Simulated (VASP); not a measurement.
# MnO2 (P4_2/mnm) in VASP: a series of runs

MnO2 is run at these levels: PBE+U; tasks: single point.

Program: VASP 6.6.1. These are calculated values, not measurements. Logs are shortened: lines on timing, memory, paths and dates and some standing lists are left out, and cuts for length are marked.

### Step 1. The cell of the first run

Symmetry: P4_2/mnm, No. 136, tetragonal system. Conventional cell: a = 4.374 Å, b = 4.374 Å, c = 2.900 Å, α = 90.00°, β = 90.00°, γ = 90.00°. Mn (site symmetry mmm) has 6 O at 1.88 to 1.89 Å within 2.5 Å. Within 2.5 Å of O (site symmetry m2m) lie 3 Mn at 1.88 to 1.89 Å and 1 O at 2.41 Å.

### Step 2. Single point, PBE+U, collinear spin, ferromagnetic start

File INCAR:

```
SYSTEM = MnO2
PREC = Accurate ; ENCUT = 600
EDIFF = 1E-6 ; ISMEAR = 1
SIGMA = 0.1 ; LREAL = .FALSE.
LASPH = .TRUE. ; NELM = 200
ALGO = Normal ; ISIF = 2
LWAVE = .FALSE. ; LCHARG = .TRUE.
ISPIN = 2 ; MAGMOM = 3 3 0 0 0 0
LORBIT = 11 ; LMAXMIX = 4
LDAU = .TRUE. ; LDAUTYPE = 2
LDAUL = 2 -1 ; LDAUU = 3.9 0
LDAUJ = 0 0 ; LDAUPRINT = 1
GGA = PE ; LELF = .TRUE.
LVHAR = .TRUE. ; NBANDS = 38
GGA_COMPAT = .FALSE.
```

File KPOINTS:

```
regular mesh
0
G
  6 6 8
  0 0 0
```

File POSCAR:

```
MnO2
1.0
    4.3742894772      0.0000000000      0.0000000000
    0.0000000000      4.3742894772      0.0000000000
    0.0000000000      0.0000000000      2.8995670392
Mn O
2 4
Direct
    0.0000000000      0.0000000000      0.0000000000
    0.5000000000      0.5000000000      0.5000000000
    0.3053076587      0.3053076587      0.0000000000
    0.1946923413      0.8053076587      0.5000000000
    0.6946923413      0.6946923413      0.0000000000
    0.8053076587      0.1946923413      0.5000000000
```

Potentials or basis: VASP PAW PBE potentials, release 64 (Mn_pv, O).

Command:

```console
cat potpaw_PBE.64/Mn_pv/POTCAR potpaw_PBE.64/O/POTCAR > POTCAR
mpirun -np 1 vasp_std > vasp.out
```

OUTCAR:

```text
SYSTEM = MnO2
   PREC = Accurate
   ENCUT = 600
   EDIFF = 1E-6
   ISMEAR = 1
   LREAL = .FALSE.
   LASPH = .TRUE.
   NELM = 200
   ISIF = 2
   ISPIN = 2
   LORBIT = 11
   GGA = PE

 ion  position               nearest neighbor table
   1  0.000  0.000  0.000-   4 1.88   6 1.88   4 1.88   6 1.88   5 1.89   3 1.89
   2  0.500  0.500  0.500-   3 1.88   5 1.88   3 1.88   5 1.88   4 1.89   6 1.89
   3  0.305  0.305  0.000-   2 1.88   2 1.88   1 1.89
   4  0.195  0.805  0.500-   1 1.88   1 1.88   2 1.89
   5  0.695  0.695  0.000-   2 1.88   2 1.88   1 1.89
   6  0.805  0.195  0.500-   1 1.88   1 1.88   2 1.89

  LATTYP: Found a simple tetragonal cell.
 ALAT       =     4.3742894772
 C/A-ratio  =     0.6628658333

  Lattice vectors:

 A1 = (   4.3742894772,   0.0000000000,   0.0000000000)
 A2 = (   0.0000000000,   4.3742894772,   0.0000000000)
 A3 = (   0.0000000000,   0.0000000000,   2.8995670392)

Analysis of symmetry for initial positions (statically):
=====================================================================
 Subroutine PRICEL returns:
 Original cell was already a primitive cell.

 Routine SETGRP: Setting up the symmetry group for a
 simple tetragonal supercell.

 Subroutine GETGRP returns: Found 16 space group operations
 (whereof  8 operations were pure point group operations)
 out of a pool of 16 trial point group operations.

The static configuration has the point symmetry D_2h.
 The point group associated with its full space group is D_4h.

Analysis of symmetry for dynamics (positions and initial velocities):
=====================================================================
 Subroutine PRICEL returns:
 Original cell was already a primitive cell.

 Routine SETGRP: Setting up the symmetry group for a
 simple tetragonal supercell.

 Subroutine GETGRP returns: Found 16 space group operations
 (whereof  8 operations were pure point group operations)
 out of a pool of 16 trial point group operations.

The dynamic configuration has the point symmetry D_2h.
 The point group associated with its full space group is D_4h.

Analysis of structural, dynamic, and magnetic symmetry:
=====================================================================
 Subroutine PRICEL returns:
 Original cell was already a primitive cell.

 Routine SETGRP: Setting up the symmetry group for a
 simple tetragonal supercell.

 Subroutine GETGRP returns: Found 16 space group operations
 (whereof  8 operations were pure point group operations)
 out of a pool of 16 trial point group operations.

The overall configuration has the point symmetry D_2h.
 The point group associated with its full space group is D_4h.

 Subroutine INISYM returns: Found 16 space group operations
 (whereof  8 operations are pure point group operations),
 and found     1 'primitive' translations

----------------------------------------------------------------------------------------

                                     Primitive cell

  volume of cell :      55.4815

  direct lattice vectors                    reciprocal lattice vectors
     4.374289477  0.000000000  0.000000000     0.228608556  0.000000000  0.000000000
     0.000000000  4.374289477  0.000000000     0.000000000  0.228608556  0.000000000
[... 159 lines left out ...]
  o =  0.1078  v =  0.0000  0.0000  0.0000  0.0000  0.0000  0.0000 -0.7071  0.0000 -0.7071  0.0000      0.0000  0.0000  0.0000  0.0000  0.0000  0.0000  0.0000  0.0000  0.0000  0.0000
  o =  0.1164  v =  0.0000  0.0000  0.0000  0.0000  0.0000 -0.0000  0.0000 -0.0000  0.0000  1.0000      0.0000  0.0000  0.0000  0.0000  0.0000  0.0000  0.0000  0.0000  0.0000  0.0000
  o =  0.3150  v =  0.0000  0.0000  0.0000  0.0000  0.0000 -0.8326 -0.0000  0.5539  0.0000 -0.0000      0.0000  0.0000  0.0000  0.0000  0.0000  0.0000  0.0000  0.0000  0.0000  0.0000
  o =  0.3399  v =  0.0000  0.0000  0.0000  0.0000  0.0000  0.0000  0.7071  0.0000 -0.7071 -0.0000      0.0000  0.0000  0.0000  0.0000  0.0000  0.0000  0.0000  0.0000  0.0000  0.0000
  o =  0.5040  v =  0.0000  0.7071  0.0000 -0.7071  0.0000  0.0000  0.0000  0.0000  0.0000  0.0000      0.0000  0.0000  0.0000  0.0000  0.0000  0.0000  0.0000  0.0000  0.0000  0.0000
  o =  0.5195  v = -0.8536  0.0000  0.5209  0.0000  0.0000  0.0000  0.0000  0.0000  0.0000  0.0000      0.0000  0.0000  0.0000  0.0000  0.0000  0.0000  0.0000  0.0000  0.0000  0.0000
  o =  0.9546  v = -0.5209  0.0000 -0.8536  0.0000 -0.0000  0.0000  0.0000  0.0000  0.0000  0.0000      0.0000  0.0000  0.0000  0.0000  0.0000  0.0000  0.0000  0.0000  0.0000  0.0000
  o =  0.9655  v =  0.0000 -0.7071  0.0000 -0.7071 -0.0000  0.0000  0.0000  0.0000  0.0000  0.0000      0.0000  0.0000  0.0000  0.0000  0.0000  0.0000  0.0000  0.0000  0.0000  0.0000
  o =  0.9729  v =  0.0000 -0.0000 -0.0000  0.0000  1.0000  0.0000  0.0000  0.0000  0.0000  0.0000      0.0000  0.0000  0.0000  0.0000  0.0000  0.0000  0.0000  0.0000  0.0000  0.0000

atom =   2  type =  1  l = 2

 onsite density matrix

spin component  1

  0.6376  0.0000 -0.1935  0.0000  0.0000
  0.0000  0.7348  0.0000 -0.2308  0.0000
 -0.1935  0.0000  0.8366  0.0000  0.0000
  0.0000 -0.2308  0.0000  0.7348  0.0000
  0.0000  0.0000  0.0000  0.0000  0.9729

spin component  2

  0.2387  0.0000  0.1147  0.0000 -0.0000
  0.0000  0.2239  0.0000  0.1160  0.0000
  0.1147  0.0000  0.1426  0.0000  0.0000
  0.0000  0.1160  0.0000  0.2239  0.0000
 -0.0000  0.0000  0.0000  0.0000  0.1164

 occupancies and eigenvectors

  o =  0.0663  v =  0.0000  0.0000  0.0000  0.0000  0.0000 -0.5539 -0.0000  0.8326  0.0000 -0.0000      0.0000  0.0000  0.0000  0.0000  0.0000  0.0000  0.0000  0.0000  0.0000  0.0000
  o =  0.1078  v =  0.0000  0.0000  0.0000  0.0000  0.0000  0.0000  0.7071  0.0000 -0.7071 -0.0000      0.0000  0.0000  0.0000  0.0000  0.0000  0.0000  0.0000  0.0000  0.0000  0.0000
  o =  0.1164  v =  0.0000  0.0000  0.0000  0.0000  0.0000 -0.0000  0.0000  0.0000  0.0000  1.0000      0.0000  0.0000  0.0000  0.0000  0.0000  0.0000  0.0000  0.0000  0.0000  0.0000
  o =  0.3150  v =  0.0000  0.0000  0.0000  0.0000  0.0000 -0.8326 -0.0000 -0.5539  0.0000 -0.0000      0.0000  0.0000  0.0000  0.0000  0.0000  0.0000  0.0000  0.0000  0.0000  0.0000
  o =  0.3399  v =  0.0000  0.0000  0.0000  0.0000  0.0000  0.0000 -0.7071  0.0000 -0.7071  0.0000      0.0000  0.0000  0.0000  0.0000  0.0000  0.0000  0.0000  0.0000  0.0000  0.0000
  o =  0.5040  v =  0.0000 -0.7071  0.0000 -0.7071 -0.0000  0.0000  0.0000  0.0000  0.0000  0.0000      0.0000  0.0000  0.0000  0.0000  0.0000  0.0000  0.0000  0.0000  0.0000  0.0000
  o =  0.5195  v =  0.8536  0.0000  0.5209  0.0000 -0.0000  0.0000  0.0000  0.0000  0.0000  0.0000      0.0000  0.0000  0.0000  0.0000  0.0000  0.0000  0.0000  0.0000  0.0000  0.0000
  o =  0.9546  v =  0.5209 -0.0000 -0.8536  0.0000  0.0000  0.0000  0.0000  0.0000  0.0000  0.0000      0.0000  0.0000  0.0000  0.0000  0.0000  0.0000  0.0000  0.0000  0.0000  0.0000
  o =  0.9655  v =  0.0000 -0.7071  0.0000  0.7071 -0.0000  0.0000  0.0000  0.0000  0.0000  0.0000      0.0000  0.0000  0.0000  0.0000  0.0000  0.0000  0.0000  0.0000  0.0000  0.0000
  o =  0.9729  v =  0.0000  0.0000 -0.0000  0.0000 -1.0000  0.0000  0.0000  0.0000  0.0000  0.0000      0.0000  0.0000  0.0000  0.0000  0.0000  0.0000  0.0000  0.0000  0.0000  0.0000

 number of electron      49.9999952 magnetization       6.0116458

 Free energy of the ion-electron system (eV)
  ---------------------------------------------------
  ext. energy  EPLUGINS =         0.00000000
  ---------------------------------------------------
  free energy    TOTEN  =       -42.27334096 eV

  energy without entropy =      -42.27347952  energy(sigma->0) =      -42.27338715

 E-fermi :   5.1556     XC(G=0): -12.0267

 val. band max:        5.1103321196   @ k =   0.0000   0.0000   0.1250
 cond. band min:       5.1715815111   @ k =   0.0000   0.0000   0.1250
 fundamental gap:      0.0612493914
 Fermi energy:         5.1556142101

 spin component 1

 k-point     1 :       0.0000    0.0000    0.0000
  band No.  band energies     occupation
      1     -45.8014      1.00000
      2     -45.7935      1.00000
      3     -45.7642      1.00000
      4     -45.7642      1.00000
      5     -45.7030      1.00000
      6     -45.7030      1.00000
[... 1913 lines left out ...]
     36      20.2110      0.00000
     37      21.4720      0.00000

 [... further k-points ...]

 [bands above 37 left out]

------------------------ aborting loop because EDIFF is reached ----------------------------------------

  FORCE on cell =-STRESS in cart. coord.  units (eV):
  Direction    XX          YY          ZZ          XY          YZ          ZX
  --------------------------------------------------------------------------------------
  -------------------------------------------------------------------------------------
  Total        4.0191385      4.0191385      3.9716008     -0.0000000      0.0000000      0.0000000
  in kB      116.0634186    116.0634186    114.6906408     -0.0000000      0.0000000      0.0000000
  external PRESSURE =     115.6058260 kB  Pullay stress =       0.0000000 kB

 VOLUME and BASIS-vectors are now :
 -----------------------------------------------------------------------------
  energy-cutoff  :      600.00
  volume of cell :       55.48
      direct lattice vectors                 reciprocal lattice vectors
     4.374289477  0.000000000  0.000000000     0.228608556  0.000000000  0.000000000
     0.000000000  4.374289477  0.000000000     0.000000000  0.228608556  0.000000000
     0.000000000  0.000000000  2.899567039     0.000000000  0.000000000  0.344879076

 POSITION                                       TOTAL-FORCE (eV/Angst)
 -----------------------------------------------------------------------------------
      0.00000      0.00000      0.00000         0.000000     -0.000000     -0.000000
      2.18714      2.18714      1.44978         0.000000     -0.000000     -0.000000
      1.33550      1.33550      0.00000        -0.022537     -0.022537     -0.000000
      0.85164      3.52265      1.44978         0.022537     -0.022537     -0.000000
      3.03879      3.03879      0.00000         0.022537      0.022537      0.000000
      3.52265      0.85164      1.44978        -0.022537      0.022537      0.000000
 -----------------------------------------------------------------------------------
    total drift:                                0.000000      0.000000      0.000000

  FREE ENERGIE OF THE ION-ELECTRON SYSTEM (eV)
  ---------------------------------------------------
  free  energy   TOTEN  =       -42.2733409649 eV

  energy  without entropy=      -42.2734795246  energy(sigma->0) =      -42.27338715

 total charge

# of ion       s       p       d       tot
------------------------------------------
    1        0.360   6.478   4.829  11.667
    2        0.360   6.478   4.829  11.667
    3        1.565   3.489   0.000   5.053
    4        1.565   3.489   0.000   5.053
    5        1.565   3.489   0.000   5.053
    6        1.565   3.489   0.000   5.053
--------------------------------------------------
tot          6.979  26.911   9.658  43.548

 magnetization (x)

# of ion       s       p       d       tot
------------------------------------------
    1        0.019   0.031   2.969   3.019
    2        0.019   0.031   2.969   3.019
    3       -0.002  -0.034   0.000  -0.036
    4       -0.002  -0.034   0.000  -0.036
    5       -0.002  -0.034   0.000  -0.036
    6       -0.002  -0.034   0.000  -0.036
--------------------------------------------------
tot          0.029  -0.075   5.938   5.892
```

Wall time 7.2 min (1 thread of Oxide Virtual Turin-like, shared host); peak memory 0.28 GiB.

Results:

```yaml
Free_energy: -42.2733 eV
Pressure: 11.6 GPa
Largest_force: 0.032 eV/Å
Band_gap_on_the_k_mesh: zero (filled and empty bands overlap)
Net_moment: 6.01 μB per cell
Site_moments: Mn +3.02; O -0.04 μB
Valence_electrons_inside_the_program's_atomic_spheres: Mn 11.67; O 5.05
```

Forces in eV/Å, atoms in the order of the input:
```
Mn   0.000  0.000  0.000
Mn   0.000  0.000  0.000
O   -0.023 -0.023  0.000
O    0.023 -0.023  0.000
O    0.023  0.023  0.000
O   -0.023  0.023  0.000
```

Eigenvalues of the final occupation matrices:
```tsv
site	spin	trace	eigenvalues
site 1 d	1	3.92	0.50 0.52 0.95 0.97 0.97
site 1 d	2	0.95	0.07 0.11 0.12 0.32 0.34
site 2 d	1	3.92	0.50 0.52 0.95 0.97 0.97
site 2 d	2	0.95	0.07 0.11 0.12 0.32 0.34
```

Caveat: the cell stands under pressure; the run started ferromagnetic, and an antiferromagnetic order may lie lower in energy. The state reached can hang on the start; a lower one may exist.

[end of part 1 of 2]

The gap in the log of VASP goes by the Fermi energy; the results here count the filled bands.